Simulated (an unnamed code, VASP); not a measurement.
# One calculation of Hf, two programs

Contents of POSCAR:

```
Hf
1.0
    0.0000000000      3.1145822620      3.1145822620
    3.1145822620      0.0000000000      3.1145822620
    3.1145822620      3.1145822620      0.0000000000
Hf
2
Direct
    0.1250000000      0.1250000000      0.1250000000
    0.8750000000      0.8750000000      0.8750000000
```

INCAR.step1

```
SYSTEM = Hf
ALGO     = Normal         ! electronic algorithm
EDIFF    = 1E-4           ! SCF threshold, eV
ENCUT    = 600            ! plane-wave cutoff, eV
GGA      = PE             ! functional
ISMEAR   = -1             ! smearing method
LASPH    = .TRUE.         ! aspherical terms in the spheres
LCHARG   = .FALSE.        ! write CHGCAR
LREAL    = .FALSE.        ! projectors in reciprocal space
LWAVE    = .TRUE.         ! write WAVECAR
NELM     = 100            ! most SCF steps
PREC     = Accurate       ! precision mode
SIGMA    = 0.1            ! smearing width, eV
```

INCAR.step2

```
SYSTEM = Hf
ALGO     = Normal         ! electronic algorithm
EDIFF    = 1E-7           ! SCF threshold, eV
EDIFFG   = -0.01          ! ionic threshold
ENCUT    = 600            ! plane-wave cutoff, eV
IBRION   = 2              ! ionic algorithm
ISIF     = 3              ! what is computed and relaxed
ISMEAR   = -1             ! smearing method
ISTART   = 1            
LASPH    = .TRUE.         ! aspherical terms in the spheres
LCHARG   = .FALSE.        ! write CHGCAR
LMIXTAU  = .TRUE.       
LREAL    = .FALSE.        ! projectors in reciprocal space
LWAVE    = .FALSE.        ! write WAVECAR
METAGGA  = R2SCAN         ! meta-GGA
NELM     = 100            ! most SCF steps
NSW      = 80             ! ionic steps
PREC     = Accurate       ! precision mode
SIGMA    = 0.1            ! smearing width, eV
```

File KPOINTS:

```
k-points
0
G
  9 9 9
  0 0 0
```

Input for the unnamed code:

```yaml
crystal:
  lattice:
    - [0.0, 3.114582262, 3.114582262]
    - [3.114582262, 0.0, 3.114582262]
    - [3.114582262, 3.114582262, 0.0]
  atoms:
    - { symbol: Hf, position: [0.125, 0.125, 0.125] }
    - { symbol: Hf, position: [0.875, 0.875, 0.875] }
hamiltonian:
  xc: r2scan
  pseudopotentials:
    kind: paw
    paw:
      Hf: "pseudopotentials/Hf.paw"
basis:
  ecutwfc: 500
  fft_grid_basis: typed
kpoints:
  mp_grid: { grid: [9, 9, 9], shift: [0, 0, 0] }
magnetization:
  spin_polarized: false
scf:
  occupations: { method: fermi_dirac, width: 0.1 }
relax:
  max_steps: 60
  f_tol: 0.01
  cell: {}
output:
  write_density: true
  write_potential: true
  elf: true
  volumetric_format: npy
```

Alike in both runs: task relaxation of cell and atoms; functional r2SCAN; k mesh 9 × 9 × 9; occupations fermi-dirac, width 0.1 eV; no spin polarisation.

```csv
,VASP,unnamed code
version,VASP 6.6.1,unnamed code
potentials or method,"VASP PAW PBE potentials, release 64 (Hf_pv)","plane waves (500 eV) with PAW, scalar-relativistic"
plane-wave cutoff (eV),600,500
valence electrons in the cell,20,52
```

```tsv
	VASP	unnamed code	unnamed code less VASP
relaxed volume (Å³/atom)	33.72	33.85	+0.135
relaxed length of the cell vector where the two differ most in proportion (Å)	4.569	4.575	+0.0061
```

VASP's potentials were made for PBE, not for r2SCAN. VASP's potentials hold 20 valence electrons a cell and the unnamed code's 52, so a difference there can come from the potentials and not from the codes.

Spin-orbit coupling is off throughout.

Run times:

|  | unnamed code | VASP |
| --- | --- | --- |
| wall time | 58 s | not given |
| run on | 1 thread | 1 core |
| processor | Intel Xeon Platinum 8259CL (Skylake/Cascade Lake) | Intel Xeon 6975P-C (Granite Rapids) |
| launch command | `dft run input.yaml --threads 1 --pin off --max-ram 3584MiB --backend cpu --events-out ev --progress --plain --runs-dir out` | `mpirun -np 1 vasp_std > vasp.out` |

Each run was timed once on a shared host, so it is rough. The unnamed code's time covers its whole relaxation, of 5 steps. The unnamed code was a development build.
